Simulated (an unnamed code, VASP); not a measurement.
## Two plane-wave programs on Ti3Al

The input INCAR:

```
SYSTEM = Ti3Al
PREC = Accurate ; ENCUT = 520
EDIFF = 1E-7 ; ISMEAR = -1
SIGMA = 0.05 ; LREAL = .False.
LASPH = .True. ; NELM = 60
ALGO = Fast ; ISIF = 2
LWAVE = .False. ; LCHARG = .False.
GGA = PS ; NBANDS = 28
```

File KPOINTS:

```
Automatic mesh
0
Gamma
  10 10 3
  0 0 0
```

POSCAR

```
Ti3Al
1.0
    2.8879759913      0.0000000000      0.0000000000
   -1.4439879956      2.5010605740      0.0000000000
    0.0000000000      0.0000000000      9.1016661466
Ti Al
3 1
Direct
    0.3333333333      0.6666666667      0.2494060000
    0.3333333333      0.6666666667      0.7505940000
    0.6666666667      0.3333333333      0.0000000000
    0.6666666667      0.3333333333      0.5000000000
```

input.yaml

```yaml
crystal:
  lattice:
    - [2.8879759913, 0.0, 0.0]
    - [-1.4439879956, 2.501060574, 0.0]
    - [0.0, 0.0, 9.1016661466]
  atoms:
    - { symbol: Ti, position: [0.3333333333, 0.6666666667, 0.249406] }
    - { symbol: Ti, position: [0.3333333333, 0.6666666667, 0.750594] }
    - { symbol: Ti, position: [0.6666666667, 0.3333333333, 0.0] }
    - { symbol: Al, position: [0.6666666667, 0.3333333333, 0.5] }
hamiltonian:
  xc: pbesol
  pseudopotentials: { kind: paw }
kpoints:
  mp_grid: { grid: [10, 10, 3] }
scf:
  occupations: { method: fermi_dirac, width: 0.05 }
output:
  forces: true
  stress: true
  eigenvalues: true
```

Alike in both runs: task single point; functional PBEsol; k mesh 10 × 10 × 3; occupations fermi-dirac, width 0.05 eV; no spin polarisation.

```csv
,VASP,unnamed code
version,VASP 6.6.1,unnamed code
potentials or method,"VASP PAW PBE potentials, release 64 (Ti_sv, Al)",unnamed-code PAW
plane-wave cutoff (eV),520,420
valence electrons in the cell,39,39
```

The unnamed code gave:

```
gap on the k mesh at the Fermi level (eV)                     : none
pressure (GPa)                                                : 1.2
traceless stress, the component that is largest in VASP (GPa) : 0.40
rms of the force components (eV/Å)                            : 0.023
```

Question: Which values does VASP return?

Answer: gap on the k mesh at the Fermi level (eV): none; pressure (GPa): 1.0; traceless stress, the component that is largest in VASP (GPa): 0.44; rms of the force components (eV/Å): 0.029.

VASP's potentials were made for PBE, not for PBEsol. Atom by atom the forces differ by 0.005 eV/Å (rms over components). A gap of «none» marks a metal or a gap that the smearing closes.

How long it took:

|  | VASP | unnamed code |
| --- | --- | --- |
| wall time | not given | 2.5 s |
| run on | 1 core | 2 threads |
| processor | Intel Xeon Platinum 8488C (Sapphire Rapids) | Arm Neoverse V1 |
| launch command | `mpirun -np 1 vasp_std > vasp.out` | `dft run input.yaml --threads 2 --pin off --max-ram 5632MiB --backend cpu --events-out ev --progress --plain --runs-dir out` |

Each time is that of a single run on a shared host, so it is rough. A run may also have computed things that aren't shown. The unnamed code was a development build.
